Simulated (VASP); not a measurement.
# H4C (Cm) in VASP: single point with PBEsol

Aim: the single point of H4C with PBEsol.

Everything below comes from runs of VASP 6.6.1. Logs are shortened: lines on timing, memory, paths and dates and some standing lists are left out, and cuts for length are marked.

### 1 The cell of the first run

The structure is monoclinic, space group Cm (No. 8). Conventional cell: a = 4.958 Å, b = 7.011 Å, c = 4.294 Å, α = 90.00°, β = 125.26°, γ = 90.00°. H (site symmetry 1) has 1 C at 1.17 Å within 1.6 Å. H (site symmetry m) has 1 C at 0.78 Å within 1.1 Å. Within 1.9 Å of H (site symmetry m) lie 1 C at 1.46 Å and 3 H at 1.78 Å. C (site symmetry m) has 1 H at 0.78 Å within 1.1 Å.

### 2 Single point, PBEsol (atom 5 (C) moved by (-0.300, -0.300) A along x and z)

The input, INCAR:

```
  ALGO = Normal
  EDIFF = 1E-6
  ENCUT = 600
  GGA = PS
  GGA_COMPAT = False
  ISIF = 2
  ISMEAR = 0
  LASPH = True
  LCHARG = False
  LREAL = False
  LWAVE = False
  NBANDS = 12
  NELM = 120
  PREC = Accurate
  SIGMA = 0.05
```

The input, KPOINTS:

```
k-points
0
Gamma
  6 6 6
```

The input, POSCAR:

```
H4C
1.0
   -2.4789246809      2.4789246809      2.4789246809
    2.4789246809     -2.4789246809      2.4789246809
    2.4789246809      2.4789246809     -2.4789246809
H C
4 1
Direct
    0.0000000000      0.0000000000      0.7463128700
    0.7463128700      0.0000000000      0.0000000000
    0.0000000000      0.7463128700      0.0000000000
    0.2536871300      0.2536871300      0.2536871300
   -0.0605101079     -0.1210202159     -0.0605101079
```

Potentials or basis: VASP PAW PBE potentials, release 64 (H, C).

Launch:

```bash
cat potpaw_PBE.64/H/POTCAR potpaw_PBE.64/C/POTCAR > POTCAR
mpirun -np 1 vasp_std > vasp.out
```

OUTCAR:

```text
EDIFF = 1E-6
   ENCUT = 600
   GGA = PS
   ISIF = 2
   ISMEAR = 0
   LASPH = True
   LREAL = False
   NELM = 120
   PREC = Accurate

 ion  position               nearest neighbor table
   1  0.000  0.000  0.746-   5 1.17
   2  0.746  0.000  0.000-   5 1.17
   3  0.000  0.746  0.000-   5 0.78
   4  0.254  0.254  0.254-   5 1.46
   5  0.939  0.879  0.939-   3 0.78   2 1.17   1 1.17   4 1.46

  LATTYP: Found a body centered cubic cell.
 ALAT       =     4.9578493618

  Lattice vectors:

 A1 = (  -2.4789246809,   2.4789246809,   2.4789246809)
 A2 = (   2.4789246809,  -2.4789246809,   2.4789246809)
 A3 = (   2.4789246809,   2.4789246809,  -2.4789246809)

Analysis of symmetry for initial positions (statically):
=====================================================================
 Subroutine PRICEL returns:
 Original cell was already a primitive cell.

 Routine SETGRP: Setting up the symmetry group for a
 body centered cubic supercell.

 Subroutine GETGRP returns: Found  2 space group operations
 (whereof  2 operations were pure point group operations)
 out of a pool of 48 trial point group operations.

The static configuration has the point symmetry C_1h.

Analysis of symmetry for dynamics (positions and initial velocities):
=====================================================================
 Subroutine PRICEL returns:
 Original cell was already a primitive cell.

 Routine SETGRP: Setting up the symmetry group for a
 body centered cubic supercell.

 Subroutine GETGRP returns: Found  2 space group operations
 (whereof  2 operations were pure point group operations)
 out of a pool of 48 trial point group operations.

The dynamic configuration has the point symmetry C_1h.

 Subroutine INISYM returns: Found  2 space group operations
 (whereof  2 operations are pure point group operations),
 and found     1 'primitive' translations

----------------------------------------------------------------------------------------

                                     Primitive cell

  volume of cell :      60.9326

  direct lattice vectors                    reciprocal lattice vectors
    -2.478924681  2.478924681  2.478924681     0.000000000  0.201700360  0.201700360
     2.478924681 -2.478924681  2.478924681     0.201700360  0.000000000  0.201700360
     2.478924681  2.478924681 -2.478924681     0.201700360  0.201700360  0.000000000

  length of vectors
     4.293623495  4.293623495  4.293623495     0.285247384  0.285247384  0.285247384

  position of ions in fractional coordinates (direct lattice)
     0.000000000  0.000000000  0.746312870
     0.746312870  0.000000000  0.000000000
     0.000000000  0.746312870  0.000000000
     0.253687130  0.253687130  0.253687130
     0.939489892  0.878979784  0.939489892

  ion indices of the primitive-cell ions
   primitive index   ion index
                 1           1
                 2           2
                 3           3
                 4           4
                 5           5

----------------------------------------------------------------------------------------

 KPOINTS: k-points

Automatic generation of k-mesh.
 Grid dimensions read from file:
 generate k-points for:    6    6    6

 Generating k-lattice:

  Cartesian coordinates                     Fractional coordinates (reciprocal lattice)
     0.000000000  0.033616727  0.033616727     0.166666667  0.000000000  0.000000000
     0.033616727  0.000000000  0.033616727     0.000000000  0.166666667  0.000000000
     0.033616727  0.033616727  0.000000000     0.000000000  0.000000000  0.166666667

  Length of vectors
     0.047541231  0.047541231  0.047541231

  Shift w.r.t. Gamma in fractional coordinates (k-lattice)
     0.000000000  0.000000000  0.000000000

 Subroutine IBZKPT returns following result:
 ===========================================

 Found     68 irreducible k-points:

 Following reciprocal coordinates:
            Coordinates               Weight
  0.000000  0.000000  0.000000      1.000000
  0.166667  0.000000  0.000000      4.000000
  0.000000  0.166667  0.000000      2.000000
  0.166667  0.000000 -0.166667      2.000000
  0.166667 -0.166667  0.000000      4.000000
  0.333333  0.000000  0.000000      4.000000
[... 16 lines left out ...]
  0.166667  0.000000  0.333333      4.000000
  0.500000  0.000000 -0.333333      4.000000
 [... further k-points ...]
   k-points           NKPTS =     68   k-points in BZ     NKDIM =     68   number of bands    NBANDS=     12
   number of dos      NEDOS =    301   number of ions     NIONS =      5
   total plane-waves  NPLWV =  46656
   dimension x,y,z NGX =    36 NGY =   36 NGZ =   36
   dimension x,y,z NGXF=    72 NGYF=   72 NGZF=   72
   ions per type =               4   1
   NGX,Y,Z   is equivalent  to a cutoff of  13.94, 13.94, 13.94 a.u.
   NGXF,Y,Z  is equivalent  to a cutoff of  27.88, 27.88, 27.88 a.u.
 SYSTEM =  unknown system
   PREC   = accura    normal or accurate (medium, high low for compatibility)
   ISTART =      0    job   : 0-new  1-cont  2-samecut
   ICHARG =      2    charge: 1-file 2-atom 10-const
   ISPIN  =      1    spin polarized calculation?
   LNONCOLLINEAR =      F non collinear calculations
   LSORBIT =      F    spin-orbit coupling
   LASPH  =      T    aspherical Exc in radial PAW
   ENCUT  =  600.0 eV  44.10 Ry    6.64 a.u.   8.58  8.58  8.58*2*pi/ulx,y,z
   NELM   =    120;   NELMIN=  2; NELMDL= -5     # of ELM steps
   EDIFF  = 0.1E-05   stopping-criterion for ELM
   LREAL  =      F    real-space projection
   EDIFFG = 0.1E-04   stopping-criterion for IOM
   NSW    =      0    number of steps for IOM
   IBRION =     -1    ionic relax: 0-MD 1-quasi-New 2-CG
   NFREE  =      0    steps in history (QN), initial steepest desc. (CG)
   ISIF   =      2    stress and relaxation
   ISYM   =      2    0-nonsym 1-usesym 2-fastsym
   POTIM  = 0.5000    time-step for ionic-motion
   TEBEG  =    0.0;   TEEND  =   0.0 temperature during run
   PSTRESS=    0.0 pullay stress
   NELECT =       8.0000    total number of electrons
   NUPDOWN=      -1.0000    fix difference up-down
   EMIN   =  10.00;   EMAX   =-10.00  energy-range for DOS
   EFERMI =   0.00;   METHOD = LEGACY
   ISMEAR =     0;   SIGMA  =   0.05  broadening in eV -4-tet -1-fermi 0-gaus
   EFERMI_NEDOS =   21; number of points for ismear=-14 and -15
   IALGO  =     38    algorithm
   IMIX   =      4    mixing-type and parameters
     AMIX     =   0.40;   BMIX     =  1.00
     AMIX_MAG =   1.60;   BMIX_MAG =  1.00
  volume/ion in A,a.u.               =      12.19        82.24
  Fermi-wavevector in a.u.,A,eV,Ry     =   0.832060  1.572366  9.419646  0.692324
  Thomas-Fermi vector in A             =   1.945052
   LORBIT       =      0    0 simple, 1 ext, 2 COOP (PROOUT), +10 PAW based schemes
   GGA     = PS    functional components
   LHFCALC =     F    Hartree Fock is set to
   AEXX    =    0.0000 exact exchange contribution
   IVDW    =     0    specifies the selected vdW correction
   LEPSILON=     F    determine dielectric tensor
   LRPA    =     F    only Hartree local field effects (RPA)
 non-spin polarized calculation
 Gauss-broadening in eV      SIGMA  =   0.05
  energy-cutoff  :      600.00
  volume of cell :       60.93
 maximum number of plane-waves:      2093
 NGX is ok and might be reduce to    36
   NGX = 17   NGY = 17   NGZ = 17

 number of electron       7.9999999 magnetization

 Free energy of the ion-electron system (eV)
  ---------------------------------------------------
  ext. energy  EPLUGINS =         0.00000000
  ---------------------------------------------------
  free energy    TOTEN  =       -18.99121998 eV

  energy without entropy =      -18.99121998  energy(sigma->0) =      -18.99121998

 E-fermi :  -4.3051     XC(G=0):  -5.8227

 val. band max:       -4.5251782285   @ k =   0.0000   0.0000   0.0000
 cond. band min:       0.0867263050   @ k =   0.0000   0.0000   0.0000
 fundamental gap:      4.6119045334
 Fermi energy:        -4.3051048848

 k-point     1 :       0.0000    0.0000    0.0000
  band No.  band energies     occupation
      1     -15.5017      2.00000
      2      -9.4798      2.00000
      3      -6.3043      2.00000
      4      -4.5252      2.00000
      5       0.0867      0.00000
      6       2.8136      0.00000
      7       4.8649      0.00000
      8       7.2475      0.00000
      9       8.9910      0.00000
     10       9.2677      0.00000
     11       9.9738      0.00000
     12       9.9801      0.00000

 k-point     2 :       0.1667    0.0000    0.0000
  band No.  band energies     occupation
      1     -15.4578      2.00000
      2      -9.4776      2.00000
      3      -6.4119      2.00000
      4      -4.9036      2.00000
      5       0.7809      0.00000
      6       3.0668      0.00000
      7       4.9087      0.00000
      8       6.6575      0.00000
      9       7.4680      0.00000
     10       8.6923      0.00000
     11      10.8962      0.00000
     12      11.2848      0.00000

 k-point     3 :       0.0000    0.1667    0.0000
  band No.  band energies     occupation
      1     -15.4547      2.00000
      2      -9.5401      2.00000
      3      -6.3085      2.00000
      4      -4.8711      2.00000
      5       0.7548      0.00000
      6       2.8998      0.00000
      7       4.5619      0.00000
      8       6.8632      0.00000
      9       8.3342      0.00000
     10       8.4016      0.00000
     11      10.8186      0.00000
     12      11.0149      0.00000
[... 286 lines left out ...]
 k-point    23 :       0.1667    0.0000    0.3333
  band No.  band energies     occupation
      1     -15.3215      2.00000
      2      -9.4614      2.00000
      3      -6.7258      2.00000
      4      -5.7692      2.00000
      5       2.9346      0.00000
      6       3.9327      0.00000
      7       4.5140      0.00000
      8       5.9251      0.00000
      9       6.5147      0.00000
     10       8.3689      0.00000
     11      10.1316      0.00000
     12      10.7725      0.00000

 k-point    24 :       0.5000    0.0000   -0.3333
  band No.  band energies     occupation
      1     -15.3244      2.00000
      2      -9.4778      2.00000
      3      -7.0896      2.00000
      4      -5.0395      2.00000
      5       1.6357      0.00000
      6       3.6539      0.00000
      7       4.5387      0.00000
      8       6.4654      0.00000
      9       7.1700      0.00000
     10       8.3603      0.00000
     11      10.7560      0.00000
     12      11.1113      0.00000

 [... further k-points ...]

------------------------ aborting loop because EDIFF is reached ----------------------------------------

  FORCE on cell =-STRESS in cart. coord.  units (eV):
  Direction    XX          YY          ZZ          XY          YZ          ZX
  --------------------------------------------------------------------------------------
  -------------------------------------------------------------------------------------
  Total        0.1458735     11.4751199      0.1458735     -7.4522489     -7.4522522      1.7963331
  in kB        3.8356336    301.7295375      3.8356336   -195.9512084   -195.9512969     47.2332120
  external PRESSURE =     103.1336015 kB  Pullay stress =       0.0000000 kB

 VOLUME and BASIS-vectors are now :
 -----------------------------------------------------------------------------
  energy-cutoff  :      600.00
  volume of cell :       60.93
      direct lattice vectors                 reciprocal lattice vectors
    -2.478924681  2.478924681  2.478924681     0.000000000  0.201700360  0.201700360
     2.478924681 -2.478924681  2.478924681     0.201700360  0.000000000  0.201700360
     2.478924681  2.478924681 -2.478924681     0.201700360  0.201700360  0.000000000

 POSITION                                       TOTAL-FORCE (eV/Angst)
 -----------------------------------------------------------------------------------
      1.85005      1.85005     -1.85005        -0.740967      1.138863     -1.959381
     -1.85005      1.85005      1.85005        -1.959381      1.138863     -0.740967
      1.85005     -1.85005      1.85005       -12.171020     21.742977    -12.171020
      0.62887      0.62887      0.62887        -2.335814     -1.018728     -2.335814
      2.17892      2.47892      2.17892        17.207182    -23.001976     17.207182
 -----------------------------------------------------------------------------------
    total drift:                                0.000099     -0.000255      0.000099

  FREE ENERGIE OF THE ION-ELECTRON SYSTEM (eV)
  ---------------------------------------------------
  free  energy   TOTEN  =       -18.9912199840 eV

  energy  without entropy=      -18.9912199840  energy(sigma->0) =      -18.99121998
```

Run time: 63 s. Hardware: 1 thread of AMD EPYC 7R43 (Zen 3), shared host; peak memory 0.19 GiB.

Results:

* Free energy: -18.9912 eV
* Pressure: 10.3 GPa
* Largest force: 33.485 eV/Å
* Band gap on the k mesh: 4.61 eV

Forces in eV/Å, atoms in the order of the input:
```
H    -0.741   1.139  -1.959
H    -1.959   1.139  -0.741
H   -12.171  21.743 -12.171
H    -2.336  -1.019  -2.336
C    17.207 -23.002  17.207
```

Caveat: the cell differs from its parent crystal (atom 5 (C) moved by (-0.300, -0.300) A along x and z); the cell stands under pressure; the PAW data sets were made with another functional, which shifts forces and pressure a little. A k mesh can miss the band edges.
